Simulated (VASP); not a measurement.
Write the native input for VASP 6.6.1 that does the following.

```yaml
Task: relaxation of cell and atoms
Functional: r2SCAN
Potentials_or_basis: VASP PAW PBE potentials, release 64 (O, Pb_d)
Cutoff: 660 eV
k_mesh: 14 × 14 × 14
Occupations: gaussian, width 0.1 eV
Spin: no spin polarisation
Dipole_correction: no
Further_INCAR_settings: ALGO = Normal; EDIFF = 1e-07; IBRION = 2; EDIFFG = -0.01; NSW = 80; ISIF = 3
```

Crystal: PbO.

```
O Pb
1.0
     0.00000    2.68987    2.68987
     2.68987    0.00000    2.68987
     2.68987    2.68987    0.00000
O Pb
1 1
Direct
  0.00000 0.00000 0.00000
  0.50000 0.50000 0.50000
```

The input as run:

POSCAR

```
PbO
1.0
    0.0000000000      2.6898664423      2.6898664423
    2.6898664423      0.0000000000      2.6898664423
    2.6898664423      2.6898664423      0.0000000000
O Pb
1 1
Direct
    0.0000000000      0.0000000000      0.0000000000
    0.5000000000      0.5000000000      0.5000000000
```

INCAR.step1

```
SYSTEM = PbO
PREC     = Accurate       ! precision mode
ENCUT    = 660            ! plane-wave cutoff, eV
ISMEAR   = 0              ! smearing method
SIGMA    = 0.1            ! smearing width, eV
LREAL    = .False.        ! projectors in reciprocal space
LASPH    = .True.         ! aspherical terms in the spheres
NELM     = 120            ! most SCF steps
GGA      = PE             ! functional
ALGO     = Normal         ! electronic algorithm
EDIFF    = 1E-5           ! SCF threshold, eV
LWAVE    = .True.         ! write WAVECAR
LCHARG   = .False.        ! write CHGCAR
GGA_COMPAT= .False.      
IBRION   = 2              ! ionic algorithm
ISIF     = 3              ! what is computed and relaxed
EDIFFG   = -0.005         ! ionic threshold
NELMIN   = 4            
NSW      = 100            ! ionic steps
```

INCAR.step2

```
SYSTEM = PbO
PREC     = Accurate       ! precision mode
ENCUT    = 660            ! plane-wave cutoff, eV
EDIFF    = 1E-7           ! SCF threshold, eV
ISMEAR   = 0              ! smearing method
SIGMA    = 0.1            ! smearing width, eV
LREAL    = .False.        ! projectors in reciprocal space
LASPH    = .True.         ! aspherical terms in the spheres
NELM     = 120            ! most SCF steps
ALGO     = Normal         ! electronic algorithm
ISIF     = 3              ! what is computed and relaxed
LWAVE    = .False.        ! write WAVECAR
LCHARG   = .False.        ! write CHGCAR
METAGGA  = R2SCAN         ! meta-GGA
LMIXTAU  = .True.       
IBRION   = 2              ! ionic algorithm
NSW      = 80             ! ionic steps
EDIFFG   = -0.01          ! ionic threshold
ISTART   = 1            
GGA_COMPAT= .False.      
NELMIN   = 4
```

KPOINTS

```
Automatic mesh
0
Gamma
  14 14 14
  0 0 0
```

Potentials or basis: VASP PAW PBE potentials, release 64 (O, Pb_d).

Launch:

```console
$ cat potpaw_PBE.64/O/POTCAR potpaw_PBE.64/Pb_d/POTCAR > POTCAR
$ cp INCAR.step1 INCAR
$ mpirun -np 1 vasp_std > vasp.out
$ cp INCAR.step2 INCAR
$ mpirun -np 1 vasp_std > vasp.out
```

It gave:

| Property | Result |
| --- | --- |
| Relaxed volume | 17.75 Å³/atom |
| Relaxed cell | a = 3.689 Å, b = 3.689 Å, c = 3.689 Å, α = 60.00°, β = 60.00°, γ = 60.00° |
| Space group after relaxing (to 0.1 Å) | Fm-3m (No. 225) |
| Energy gained by relaxing | 43.0 meV/atom |
| Ionic steps | 3 |
| Pressure after relaxing | 0.0 GPa |
| Band gap on the k mesh | 0.31 eV |

Caveat: the PAW data sets were made with another functional, which shifts forces and pressure a little; spin-orbit coupling is left out, which moves the levels of the heavy elements.

It took 23 min on 1 thread of Oxide Virtual Turin-like Processor, on a shared host, peak memory 0.23 GiB.
